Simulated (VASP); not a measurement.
Here is a VASP 6.6.1 calculation.

Contents of INCAR:

```
ALGO     = Normal         # electronic algorithm
EDIFF    = 1E-6           # SCF threshold, eV
ENCUT    = 600            # plane-wave cutoff, eV
GGA      = PS             # functional
GGA_COMPAT= False        
ISIF     = 2              # what is computed and relaxed
ISMEAR   = -1             # smearing method
LASPH    = True           # aspherical terms in the spheres
LCHARG   = False          # write CHGCAR
LREAL    = False          # projectors in reciprocal space
LWAVE    = False          # write WAVECAR
NBANDS   = 11             # bands
NELM     = 120            # most SCF steps
PREC     = Accurate       # precision mode
SIGMA    = 0.02           # smearing width, eV
```

Contents of KPOINTS:

```
k-points
0
Gamma
  7 7 7
```

The input POSCAR:

```
Be2C
1.0
    0.0360833333      2.1650000000      2.1650000000
    2.1650000000      0.0360833333      2.1650000000
    2.2010833333      2.2010833333      0.0000000000
Be C
2 1
Direct
    0.2500000000      0.2500000000      0.2500000000
    0.7500000000      0.7500000000      0.7500000000
    0.0000000000      0.0000000000      0.0000000000
```

Potentials or basis: VASP PAW PBE potentials, release 64 (Be, C).

Command:

```sh
$ cat potpaw_PBE.64/Be/POTCAR potpaw_PBE.64/C/POTCAR > POTCAR
$ mpirun -np 1 vasp_std > vasp.out
```

Problem. Predict the band gap on the k mesh.

Solution. 1.17 eV, indirect (least direct gap 3.65 eV).

Problem. What does it give for the largest force?

Solution. 0.056 eV/Å.

Stress tensor (GPa, compression positive):
```
-1.83 -6.91  0.00
-6.91 -1.83  0.00
 0.00  0.00 -2.03
```

Caveat: the PAW data sets were made with another functional, which shifts forces and pressure a little. A k mesh can miss the band edges.

Cost: the PBEsol single point behind this (3 atoms in its input) needed 9.6 s (wall time) on one MPI rank of Intel Xeon Platinum 8488C (Sapphire Rapids). The host was shared, so the time is rough.
